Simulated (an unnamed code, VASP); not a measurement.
**P2W: VASP beside the unnamed code**

```
P W
1.0
     1.58245   -5.57995    0.00000
     1.58245    5.57995    0.00000
     0.00000    0.00000    4.97320
P W
4 2
Direct
  0.57010 0.42990 0.11670
  0.42990 0.57010 0.61670
  0.70200 0.29800 0.80030
  0.29800 0.70200 0.30030
  0.90686 0.09314 0.00000
  0.09314 0.90686 0.50000
```

Alike in both runs: task single point; functional LDA; k mesh 6 × 6 × 4; occupations gaussian, width 0.1 eV; no spin polarisation.

|  | VASP | unnamed code |
| --- | --- | --- |
| version | VASP 6.6.1 | unnamed code |
| potentials or method | VASP PAW LDA potentials, release 64 (P, W_sv) | scalar-relativistic, plane waves, PAW |
| plane-wave cutoff (eV) | 500 | 420 |
| valence electrons in the cell | 48 | 48 |

|  | VASP | unnamed code | unnamed code less VASP |
| --- | --- | --- | --- |
| gap on the k mesh at the Fermi level (eV) | none | none | - |
| pressure (GPa) | -4.8 | -5.3 | -0.50 |
| traceless stress, the component that is largest in VASP (GPa) | 0.26 | 0.13 | -0.124 |
| rms of the force components (eV/Å) | 0.066 | 0.091 | +0.0250 |

LDA's correlation is that of Perdew and Zunger in VASP and of Perdew and Wang (1992) in the unnamed code. Atom by atom the forces differ by 0.026 eV/Å (rms over components). A gap of «none» marks a metal or a gap that the smearing closes.

Spin-orbit coupling is off throughout.

Run times:

|  | VASP | unnamed code |
| --- | --- | --- |
| wall time | not given | 4.9 s |
| run on | 1 core | 2 threads |
| processor | virtual AMD Turin | Arm Neoverse V2 |
| launch command | `mpirun -np 1 vasp_std > vasp.out` | `dft run input.yaml --threads 2 --pin off --max-ram 6144MiB --backend cpu --events-out ev --progress --plain --runs-dir out` |

Each time is that of a single run on a shared host, so it is rough. A run may also have computed things that aren't shown. The unnamed code was a development build. These times show the scale of the cost.
